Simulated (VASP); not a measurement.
# AgPdCl3 (P6_3/mmc) in VASP: relaxation of cell and atoms with PBE

Aim: the relaxation of cell and atoms of AgPdCl3 with PBE.

All numbers are computed with VASP 6.6.1; they aren't measurements. Logs are shortened: lines on timing, memory, paths and dates and some standing lists are left out, and cuts for length are marked.

## Step 1: The cell of the first run

The structure is hexagonal, space group P6_3/mmc (No. 194). Conventional cell: a = 6.741 Å, b = 6.741 Å, c = 5.759 Å, α = 90.00°, β = 90.00°, γ = 120.00°. Within 3.0 Å of Ag (site symmetry -3m) lie 6 Cl at 2.23 Å and 2 Ag at 2.88 Å. Pd (site symmetry -6m2) has 12 Cl at 3.38 to 3.62 Å and 6 Ag at 4.15 Å within 4.4 Å. Cl (site symmetry mm2) has 2 Ag at 2.23 Å and 2 Cl at 2.95 Å within 3.0 Å.

## Step 2: Relaxation of cell and atoms, PBE

Contents of INCAR:

```
SYSTEM = AgPdCl3
  ALGO = Normal
  EDIFF = 1E-7
  EDIFFG = -0.04
  ENCUT = 630
  GGA = PE
  GGA_COMPAT = .FALSE.
  IBRION = 2
  ISIF = 3
  ISMEAR = 0
  LASPH = .TRUE.
  LCHARG = .FALSE.
  LREAL = .FALSE.
  LWAVE = .FALSE.
  NELM = 120
  NELMIN = 4
  NSW = 90
  PREC = Accurate
  SIGMA = 0.1
```

Contents of KPOINTS:

```
k-points
0
G
  3 3 4
  0 0 0
```

Contents of POSCAR:

```
AgPdCl3
1.0
    6.7406696740      0.0000000000      0.0000000000
   -3.3703348370      5.8375911762      0.0000000000
    0.0000000000      0.0000000000      5.7589025101
Ag Pd Cl
2 2 6
Direct
    0.0000000000      0.0000000000      0.5000000000
    0.0000000000      0.0000000000      0.0000000000
    0.3333333333      0.6666666667      0.7500000000
    0.6666666667      0.3333333333      0.2500000000
    0.1460000000      0.2919999999      0.2500000000
    0.8540000000      0.1460000000      0.7500000000
    0.8540000000      0.7080000001      0.7500000000
    0.1460000000      0.8540000000      0.2500000000
    0.7080000001      0.8540000000      0.2500000000
    0.2919999999      0.1460000000      0.7500000000
```

Potentials or basis: VASP PAW PBE potentials, release 64 (Ag_sv_GW, Pd_sv_GW, Cl).

On the command line:

```
> cat potpaw_PBE.64/Ag_sv_GW/POTCAR potpaw_PBE.64/Pd_sv_GW/POTCAR potpaw_PBE.64/Cl/POTCAR > POTCAR
> mpirun -np 1 vasp_std > vasp.out
```

OUTCAR:

```text
SYSTEM = AgPdCl3
   EDIFF = 1E-7
   EDIFFG = -0.04
   ENCUT = 630
   GGA = PE
   IBRION = 2
   ISIF = 3
   ISMEAR = 0
   LASPH = .TRUE.
   LREAL = .FALSE.
   NELM = 120
   NELMIN = 4
   NSW = 90
   PREC = Accurate

 ion  position               nearest neighbor table
   1  0.000  0.000  0.500-   5 2.23   7 2.23   9 2.23  10 2.23   6 2.23   8 2.23
   2  0.000  0.000  0.000-   5 2.23   7 2.23   9 2.23  10 2.23   6 2.23   8 2.23
   3  0.333  0.667  0.750-
   4  0.667  0.333  0.250-
   5  0.146  0.292  0.250-   1 2.23   2 2.23
   6  0.854  0.146  0.750-   1 2.23   2 2.23
   7  0.854  0.708  0.750-   1 2.23   2 2.23
   8  0.146  0.854  0.250-   1 2.23   2 2.23
   9  0.708  0.854  0.250-   1 2.23   2 2.23
  10  0.292  0.146  0.750-   1 2.23   2 2.23

  LATTYP: Found a hexagonal cell.
 ALAT       =     6.7406696740
 C/A-ratio  =     0.8543516874

  Lattice vectors:

 A1 = (   6.7406696740,   0.0000000000,   0.0000000000)
 A2 = (  -3.3703348370,   5.8375911762,   0.0000000000)
 A3 = (   0.0000000000,   0.0000000000,   5.7589025101)

Analysis of symmetry for initial positions (statically):
=====================================================================
 Subroutine PRICEL returns:
 Original cell was already a primitive cell.

 Routine SETGRP: Setting up the symmetry group for a
 hexagonal supercell.

 Subroutine GETGRP returns: Found 24 space group operations
 (whereof 12 operations were pure point group operations)
 out of a pool of 24 trial point group operations.

The static configuration has the point symmetry D_3d.
 The point group associated with its full space group is D_6h.

Analysis of symmetry for dynamics (positions and initial velocities):
=====================================================================
 Subroutine PRICEL returns:
 Original cell was already a primitive cell.

 Routine SETGRP: Setting up the symmetry group for a
 hexagonal supercell.

 Subroutine GETGRP returns: Found 24 space group operations
 (whereof 12 operations were pure point group operations)
 out of a pool of 24 trial point group operations.

The dynamic configuration has the point symmetry D_3d.
 The point group associated with its full space group is D_6h.

 Subroutine INISYM returns: Found 24 space group operations
 (whereof 12 operations are pure point group operations),
 and found     1 'primitive' translations

----------------------------------------------------------------------------------------

                                     Primitive cell

  volume of cell :     226.6086

  direct lattice vectors                    reciprocal lattice vectors
     6.740669674  0.000000000  0.000000000     0.148353212  0.085651767  0.000000000
    -3.370334837  5.837591176  0.000000000     0.000000000  0.171303534  0.000000000
     0.000000000  0.000000000  5.758902510     0.000000000  0.000000000  0.173644197

  length of vectors
     6.740669674  6.740669674  5.758902510     0.171303534  0.171303534  0.173644197

  position of ions in fractional coordinates (direct lattice)
     0.000000000  0.000000000  0.500000000
     0.000000000  0.000000000  0.000000000
     0.333333333  0.666666667  0.750000000
     0.666666667  0.333333333  0.250000000
     0.146000000  0.292000000  0.250000000
     0.854000000  0.146000000  0.750000000
     0.854000000  0.708000000  0.750000000
     0.146000000  0.854000000  0.250000000
     0.708000000  0.854000000  0.250000000
     0.292000000  0.146000000  0.750000000

  ion indices of the primitive-cell ions
   primitive index   ion index
                 1           1
                 2           2
                 3           3
                 4           4
                 5           5
                 6           6
                 7           7
                 8           8
                 9           9
                10          10

----------------------------------------------------------------------------------------

 KPOINTS: k-points

Automatic generation of k-mesh.
 Grid dimensions read from file:
 generate k-points for:    3    3    4

 Generating k-lattice:

  Cartesian coordinates                     Fractional coordinates (reciprocal lattice)
     0.049451071  0.028550589  0.000000000     0.333333333  0.000000000  0.000000000
     0.000000000  0.057101178  0.000000000     0.000000000  0.333333333  0.000000000
     0.000000000  0.000000000  0.043411049     0.000000000  0.000000000  0.250000000

  Length of vectors
     0.057101178  0.057101178  0.043411049

  Shift w.r.t. Gamma in fractional coordinates (k-lattice)
     0.000000000  0.000000000  0.000000000

 Subroutine IBZKPT returns following result:
 ===========================================

 Found      9 irreducible k-points:

 Following reciprocal coordinates:
            Coordinates               Weight
  0.000000  0.000000  0.000000      1.000000
  0.333333 -0.000000  0.000000      6.000000
  0.333333  0.333333  0.000000      2.000000
  0.000000  0.000000  0.250000      2.000000
  0.333333 -0.000000  0.250000     12.000000
  0.333333  0.333333  0.250000      4.000000
  0.000000  0.000000  0.500000      1.000000
  0.333333 -0.000000  0.500000      6.000000
  0.333333  0.333333  0.500000      2.000000
   k-points           NKPTS =      9   k-points in BZ     NKDIM =      9   number of bands    NBANDS=     69
   number of dos      NEDOS =    301   number of ions     NIONS =     10
   total plane-waves  NPLWV = 150528
   dimension x,y,z NGX =    56 NGY =   56 NGZ =   48
   dimension x,y,z NGXF=   112 NGYF=  112 NGZF=   96
   ions per type =               2   2   6
   NGX,Y,Z   is equivalent  to a cutoff of  13.81, 13.81, 13.86 a.u.
   NGXF,Y,Z  is equivalent  to a cutoff of  27.62, 27.62, 27.71 a.u.
 SYSTEM =  AgPdCl3
   PREC   = accura    normal or accurate (medium, high low for compatibility)
   ISTART =      0    job   : 0-new  1-cont  2-samecut
   ICHARG =      2    charge: 1-file 2-atom 10-const
   ISPIN  =      1    spin polarized calculation?
   LNONCOLLINEAR =      F non collinear calculations
   LSORBIT =      F    spin-orbit coupling
   LASPH  =      T    aspherical Exc in radial PAW
   ENCUT  =  630.0 eV  46.30 Ry    6.80 a.u.  13.80 13.80 11.79*2*pi/ulx,y,z
   NELM   =    120;   NELMIN=  4; NELMDL= -5     # of ELM steps
   EDIFF  = 0.1E-06   stopping-criterion for ELM
   LREAL  =      F    real-space projection
   EDIFFG = -.4E-01   stopping-criterion for IOM
   NSW    =     90    number of steps for IOM
   IBRION =      2    ionic relax: 0-MD 1-quasi-New 2-CG
   NFREE  =      1    steps in history (QN), initial steepest desc. (CG)
   ISIF   =      3    stress and relaxation
   ISYM   =      2    0-nonsym 1-usesym 2-fastsym
   POTIM  = 0.5000    time-step for ionic-motion
   TEBEG  =    0.0;   TEEND  =   0.0 temperature during run
   PSTRESS=    0.0 pullay stress
   NELECT =     116.0000    total number of electrons
   NUPDOWN=      -1.0000    fix difference up-down
   EMIN   =  10.00;   EMAX   =-10.00  energy-range for DOS
   EFERMI =   0.00;   METHOD = LEGACY
   ISMEAR =     0;   SIGMA  =   0.10  broadening in eV -4-tet -1-fermi 0-gaus
   EFERMI_NEDOS =   21; number of points for ismear=-14 and -15
   IALGO  =     38    algorithm
   IMIX   =      4    mixing-type and parameters
     AMIX     =   0.40;   BMIX     =  1.00
     AMIX_MAG =   1.60;   BMIX_MAG =  1.00
  volume/ion in A,a.u.               =      22.66       152.92
  Fermi-wavevector in a.u.,A,eV,Ry     =   1.309590  2.474766 23.334344  1.715026
  Thomas-Fermi vector in A             =   2.440178
   LORBIT       =      0    0 simple, 1 ext, 2 COOP (PROOUT), +10 PAW based schemes
   GGA     = PE    functional components
   LHFCALC =     F    Hartree Fock is set to
   AEXX    =    0.0000 exact exchange contribution
   IVDW    =     0    specifies the selected vdW correction
   LEPSILON=     F    determine dielectric tensor
   LRPA    =     F    only Hartree local field effects (RPA)
 conjugate gradient relaxation of ions
 non-spin polarized calculation
 Gauss-broadening in eV      SIGMA  =   0.10
  energy-cutoff  :      630.00
  volume of cell :      226.61
 maximum number of plane-waves:      8172
 NGX is ok and might be reduce to    56

--------------------------------------- Ionic step        1  -------------------------------------------

 number of electron     115.9999995 magnetization

 Free energy of the ion-electron system (eV)
  ---------------------------------------------------
  ext. energy  EPLUGINS =         0.00000000
  ---------------------------------------------------
  free energy    TOTEN  =       -11.15576316 eV

  energy without entropy =      -11.06500322  energy(sigma->0) =      -11.11038319

------------------------ aborting loop because EDIFF is reached ----------------------------------------

  FORCE on cell =-STRESS in cart. coord.  units (eV):
  Direction    XX          YY          ZZ          XY          YZ          ZX
  --------------------------------------------------------------------------------------
  -------------------------------------------------------------------------------------
  Total       27.5885380     27.5885380     38.4696860      0.0000000      0.0000000     -0.0000000
  in kB      195.0575746    195.0575746    271.9898990      0.0000000      0.0000000     -0.0000000
  external PRESSURE =     220.7016827 kB  Pullay stress =       0.0000000 kB
[... 29 lines left out ...]
  energy  without entropy=      -11.0650032186  energy(sigma->0) =      -11.11038319

--------------------------------------- Ionic step        2  -------------------------------------------

 number of electron     115.9999981 magnetization

 E-fermi :  -1.1590     XC(G=0):  -7.5989

 val. band max:       -1.1672178141   @ k =   0.0000   0.0000   0.5000
 cond. band min:      -1.1418299760   @ k =   0.3333  -0.0000   0.5000
 fundamental gap:      0.0253878381
 Fermi energy:        -1.1590031082

 k-point     1 :       0.0000    0.0000    0.0000
  band No.  band energies     occupation
      1     -91.2174      2.00000
      2     -91.2170      2.00000
      3     -83.2149      2.00000
      4     -83.2148      2.00000
      5     -54.7435      2.00000
      6     -54.7331      2.00000
[... 718 lines left out ...]
  FREE ENERGIE OF THE ION-ELECTRON SYSTEM (eV)
  ---------------------------------------------------
  free  energy   TOTEN  =       -16.7330389148 eV

  energy  without entropy=      -16.5561578976  energy(sigma->0) =      -16.64459841

 E-fermi :   3.3742     XC(G=0): -10.0177

 val. band max:        3.3660242556   @ k =   0.3333  -0.0000   0.0000
 cond. band min:       3.4061406662   @ k =   0.0000   0.0000   0.5000
 fundamental gap:      0.0401164105
 Fermi energy:         3.3742244665

 k-point     1 :       0.0000    0.0000    0.0000
  band No.  band energies     occupation
      1     -87.9076      2.00000
      2     -87.9044      2.00000
      3     -78.9419      2.00000
      4     -78.9419      2.00000
      5     -51.4844      2.00000
      6     -51.4292      2.00000
[... 637 lines left out ...]
     68      10.6259      0.00000
     69      10.6259      0.00000

[... ionic steps 4 to 11 ...]

--------------------------------------- Ionic step       12  -------------------------------------------

 number of electron     116.0000014 magnetization

------------------------ aborting loop because EDIFF is reached ----------------------------------------

  FORCE on cell =-STRESS in cart. coord.  units (eV):
  Direction    XX          YY          ZZ          XY          YZ          ZX
  --------------------------------------------------------------------------------------
  -------------------------------------------------------------------------------------
  Total        1.6658695      1.6658695      1.3535500      0.0000000      0.0000000      0.0000000
  in kB       11.7152389     11.7152389      9.5188496      0.0000000      0.0000000      0.0000000
  external PRESSURE =      10.9831091 kB  Pullay stress =       0.0000000 kB
[... 73 lines left out ...]
  energy  without entropy=      -17.3835667403  energy(sigma->0) =      -17.46225046

--------------------------------------- Ionic step       14  -------------------------------------------

 number of electron     116.0000031 magnetization

 Free energy of the ion-electron system (eV)
  ---------------------------------------------------
  ext. energy  EPLUGINS =         0.00000000
  ---------------------------------------------------
  free energy    TOTEN  =       -17.54672982 eV

  energy without entropy =      -17.38610981  energy(sigma->0) =      -17.46641981

 E-fermi :   2.1400     XC(G=0):  -9.4373

 val. band max:        2.1190897740   @ k =   0.3333  -0.0000   0.0000
 cond. band min:       2.1535011518   @ k =   0.0000   0.0000   0.5000
 fundamental gap:      0.0344113778
 Fermi energy:         2.1399689966

 k-point     1 :       0.0000    0.0000    0.0000
  band No.  band energies     occupation
      1     -88.8228      2.00000
      2     -88.8207      2.00000
      3     -80.0977      2.00000
      4     -80.0977      2.00000
      5     -52.3821      2.00000
      6     -52.3427      2.00000
[... 674 lines left out ...]
  FREE ENERGIE OF THE ION-ELECTRON SYSTEM (eV)
  ---------------------------------------------------
  free  energy   TOTEN  =       -17.5467298206 eV

  energy  without entropy=      -17.3861098084  energy(sigma->0) =      -17.46641981

 reached required accuracy - stopping structural energy minimisation
```

It took 40 min on 1 thread of AMD EPYC 9R45 (Zen 5), shared host; peak memory 0.52 GiB.

What came out:

```
Free energy                           : -17.5467 eV
Relaxed volume                        : 23.51 Å³/atom
Relaxed cell                          : a = 6.630 Å, b = 6.630 Å, c = 6.176 Å, α = 90.00°, β = 90.00°, γ = 120.00°
Space group after relaxing (to 0.1 Å) : P6_3/mmc (No. 194)
Energy gained by relaxing             : 639.1 meV/atom
Ionic steps                           : 14
Pressure after relaxing               : 0.0 GPa
Band gap on the k mesh                : zero (bands 58 and 59 overlap by 0.08 eV)
```

The path:
```csv
step,energy change (eV),largest force (eV/Å),pressure (GPa),volume (Å³)
1,0.0000,6.1698,22.07,226.61
2,-3.7161,0.7495,-5.63,344.94
3,-5.5773,0.4508,-1.76,285.08
4,-5.5811,0.5061,-1.55,283.73
5,-5.5818,0.5646,-1.33,282.34
6,-5.7395,0.5776,-1.15,274.57
7,-6.1362,0.5817,-0.18,252.05
8,-6.0490,0.0576,5.04,210.54
9,-6.2782,0.5760,1.25,236.10
10,-6.2950,0.4802,2.27,227.10
11,-6.3664,0.0141,1.09,227.83
12,-6.3664,0.0123,1.10,227.82
13,-6.3852,0.0032,0.52,231.43
14,-6.3910,0.0003,-0.02,235.09
```

Final structure:
```cif
data_structure
_symmetry_space_group_name_H-M 'P 1'
_symmetry_Int_Tables_number 1
_cell_length_a 6.6297
_cell_length_b 6.6297
_cell_length_c 6.1762
_cell_angle_alpha 90.000
_cell_angle_beta 90.000
_cell_angle_gamma 120.000
_cell_volume 235.09
loop_
_atom_site_label
_atom_site_type_symbol
_atom_site_fract_x
_atom_site_fract_y
_atom_site_fract_z
_atom_site_occupancy
Ag1 Ag 0.00000 0.00000 0.50000 1
Ag2 Ag 0.00000 0.00000 0.00000 1
Pd1 Pd 0.33333 0.66667 0.75000 1
Pd2 Pd 0.66667 0.33333 0.25000 1
Cl1 Cl 0.17875 0.35751 0.25000 1
Cl2 Cl 0.82125 0.17875 0.75000 1
Cl3 Cl 0.82125 0.64249 0.75000 1
Cl4 Cl 0.17875 0.82125 0.25000 1
Cl5 Cl 0.64249 0.82125 0.25000 1
Cl6 Cl 0.35751 0.17875 0.75000 1
```

The gap in the log of VASP goes by the Fermi energy; the results here count the filled bands.